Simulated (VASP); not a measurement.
A run of VASP 6.6.1:

File INCAR:

```
PREC     = Accurate       # precision mode
ENCUT    = 600            # plane-wave cutoff, eV
EDIFF    = 1E-6           # SCF threshold, eV
ISMEAR   = 0              # smearing method
SIGMA    = 0.1            # smearing width, eV
LREAL    = False          # projectors in reciprocal space
LASPH    = True           # aspherical terms in the spheres
NELM     = 120            # most SCF steps
ALGO     = Normal         # electronic algorithm
ISIF     = 2              # what is computed and relaxed
LWAVE    = False          # write WAVECAR
LCHARG   = False          # write CHGCAR
GGA      = PE             # functional
NBANDS   = 12             # bands
GGA_COMPAT= False
```

Contents of KPOINTS:

```
Automatic mesh
0
Gamma
  12 12 16
```

File POSCAR:

```
Al2C
1.0
    4.3504079401      0.0000000000      0.0000000000
   -2.1752039700      3.7675637929      0.0000000000
    0.0000000000      0.0000000000      2.6416531625
Al C
2 1
Direct
    0.3333333333      0.6666666667      0.5000000000
    0.6666666667      0.3333333333      0.5000000000
    0.0000000000      0.0000000000      0.0000000000
```

Potentials or basis: VASP PAW PBE potentials, release 64 (Al, C).

Run with:

```bash
$ cat potpaw_PBE.64/Al/POTCAR potpaw_PBE.64/C/POTCAR > POTCAR
$ mpirun -np 1 vasp_std > vasp.out
```

Hardware: 1 thread of Intel Xeon 8481C, on a shared host.

Q: Estimate the wall time of this run.

A: Wall time 51 s on 1 thread of Intel Xeon 8481C, on a shared host, peak memory 0.24 GiB. Counts: scf iterations 13, k points 171.
